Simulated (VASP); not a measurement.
# B18N18O (a cell with a defect): single point with PBE

The system is B18N18O (a cell with a defect).

```xyz
37
Lattice="7.4650 0.0000 0.0000 -3.7325 6.4649 0.0000 0.0000 0.0000 6.4955" Properties=species:S:1:pos:R:3 pbc="T T T"
B    -2.6966    2.2504    1.5837
B     4.0188   -0.2131    5.0665
B    -3.9262    4.4011    1.5076
B     2.7727    1.9426    4.9129
B    -5.1174    6.5865    1.4518
B     1.5235    4.0992    4.9654
B    -0.1942    2.2464    1.5957
B     6.5022   -0.2076    4.9685
B    -1.4487    4.4122    1.5940
B     5.2607    1.9422    4.9955
B    -2.6743    6.5580    1.5453
B     4.0153    4.0994    4.8834
B     2.2965    2.2385    1.5438
B     8.9946   -0.2105    4.9077
B     1.0505    4.3409    1.4649
B     7.7482    1.9444    4.9119
B    -0.2137    6.5701    1.7825
B     6.5054    4.0991    4.9878
N     2.7770    0.5040    4.9593
N    -1.4408    1.5356    1.5810
N     1.5304    2.6615    4.8890
N    -2.6917    3.6885    1.5799
N     0.2854    4.8073    5.1189
N    -3.9218    5.8415    1.4749
N     5.2702    0.5093    5.1338
N     1.0442    1.5309    1.5739
N     4.0206    2.6596    4.9151
N    -0.2016    3.6822    1.5954
N     2.7713    4.8180    4.8962
N    -1.4634    5.8365    1.5858
N     7.7513    0.5062    4.8853
N     3.5276    1.5509    1.5724
N     6.5072    2.6602    4.9484
N     2.2933    3.6769    1.4804
N     5.2645    4.8150    4.9084
N     1.0832    5.8200    1.4128
O     0.6622    6.0765    2.8494
```

```json
{
 "Program": "VASP 6.6.1",
 "Task": "single point",
 "Functional": "PBE",
 "Potentials or basis": "VASP PAW PBE potentials, release 64 (B, N, O)",
 "Cutoff": "520 eV",
 "k mesh": "1 × 1 × 1, shifted",
 "Occupations": "fermi-dirac, width 0.01 eV",
 "Spin": "no spin polarisation",
 "Dipole correction": "no",
 "Further INCAR settings": "LREAL = Auto; ALGO = Normal; EDIFF = 1e-06; NBANDS = 99"
}
```

| Quantity | Value |
| --- | --- |
| Pressure | 10.9 GPa |
| Largest force | 0.384 eV/Å |
| Band gap on the k mesh | 3.31 eV |

Forces on the atoms (eV/Å):
```
B   -0.120  0.098 -0.013
B    0.159 -0.091 -0.024
B   -0.152  0.084  0.004
B    0.170 -0.117  0.013
B   -0.183  0.080 -0.008
B    0.169 -0.091 -0.026
B   -0.131  0.078  0.005
B    0.184 -0.086 -0.032
B   -0.146  0.060 -0.025
B    0.159 -0.104  0.010
B   -0.193  0.067  0.004
B    0.175 -0.106  0.000
B   -0.150  0.111  0.004
B    0.174 -0.108  0.014
B   -0.145  0.136 -0.038
B    0.192 -0.104 -0.004
B   -0.203  0.093 -0.093
B    0.161 -0.093  0.010
N   -0.150  0.124 -0.001
N    0.119 -0.058 -0.012
N   -0.167  0.080  0.008
N    0.203 -0.115 -0.009
N   -0.142  0.089  0.029
N    0.201 -0.036  0.068
N   -0.157  0.114 -0.004
N    0.111 -0.043  0.010
N   -0.168  0.114 -0.023
N    0.118 -0.074 -0.020
N   -0.167  0.087  0.034
N    0.197 -0.090 -0.022
N   -0.193  0.092  0.022
N    0.144 -0.084 -0.015
N   -0.168  0.100 -0.015
N    0.116 -0.132  0.066
N   -0.180  0.095 -0.005
N    0.097 -0.112 -0.289
O    0.067 -0.056  0.374
```

Stress tensor (GPa, compression positive):
```
12.77 -0.01  0.14
-0.01 12.83 -0.15
 0.14 -0.15  7.02
```

Levels at points of the mesh, in eV from the valence-band top:
```tsv
k point	band 73	band 74	band 75	band 76	band 77	band 78
(0.25, 0.25, 0.25)	-0.60	-0.32	0.00	3.34	4.27	5.06
```

Wall time 8.6 min on 1 thread of Intel Xeon 8481C, with other jobs on the host, peak memory 0.43 GiB.
